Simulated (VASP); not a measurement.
Set up this calculation in VASP 6.6.1, as the native input.

```
Task                   : single point
Functional             : r2SCAN
Dispersion             : rVV10
Potentials or basis    : VASP PAW PBE potentials, release 64 (Zn, O)
Cutoff                 : 520 eV
k mesh                 : 12 × 12 × 6
Occupations            : fermi-dirac, width 0.03 eV
Spin                   : no spin polarisation
Dipole correction      : no
Further INCAR settings : ALGO = Normal; EDIFF = 1e-06; NBANDS = 26
```

Crystal: ZnO.

```
Zn O
1.0
     3.22486    0.00000    0.00000
    -1.61243    2.79281    0.00000
     0.00000    0.00000    5.19718
Zn O
2 2
Direct
  0.33333 0.66667 0.99782
  0.66667 0.33333 0.49782
  0.33333 0.66667 0.37718
  0.66667 0.33333 0.87718
```

The input as run:

POSCAR

```
ZnO
1.0
    3.2248628059      0.0000000000      0.0000000000
   -1.6124314030      2.7928131136      0.0000000000
    0.0000000000      0.0000000000      5.1971837888
Zn O
2 2
Direct
    0.3333333333      0.6666666667     -0.0021764187
    0.6666666667      0.3333333333      0.4978235813
    0.3333333333      0.6666666667      0.3771764187
    0.6666666667      0.3333333333      0.8771764187
```

INCAR.step1

```
SYSTEM = ZnO
PREC = Accurate
ENCUT = 520
ISMEAR = -1
SIGMA = 0.03
LREAL = .FALSE.
LASPH = .TRUE.
NELM = 80
NBANDS = 26
GGA = PE
ALGO = Normal
EDIFF = 1E-4
LWAVE = .TRUE.
LCHARG = .FALSE.
```

INCAR.step2

```
SYSTEM = ZnO
PREC = Accurate
ENCUT = 520
EDIFF = 1E-6
ISMEAR = -1
SIGMA = 0.03
LREAL = .FALSE.
LASPH = .TRUE.
NELM = 80
ALGO = Normal
ISIF = 2
LWAVE = .FALSE.
LCHARG = .FALSE.
METAGGA = R2SCAN
LMIXTAU = .TRUE.
LUSE_VDW = .TRUE.
IVDW_NL = 2
BPARAM = 11.95
CPARAM = 0.0093
NBANDS = 26
ISTART = 1
```

KPOINTS

```
Automatic mesh
0
G
  12 12 6
  0 0 0
```

Potentials or basis: VASP PAW PBE potentials, release 64 (Zn, O).

The run is started by

```console
$ cat potpaw_PBE.64/Zn/POTCAR potpaw_PBE.64/O/POTCAR > POTCAR
$ cp INCAR.step1 INCAR
$ mpirun -np 1 vasp_std > vasp.out
$ cp INCAR.step2 INCAR
$ mpirun -np 1 vasp_std > vasp.out
```

It gave:

```
Pressure               : 1.2 GPa
Largest force          : 0.003 eV/Å
Band gap on the k mesh : 1.19 eV
```

Caveat: the PAW data sets were made with another functional, which shifts forces and pressure a little.

Wall time 2.5 min on 1 thread of Intel(R) Xeon(R) Platinum 8488C (Sapphire Rapids) (shared host), peak memory 0.32 GiB.
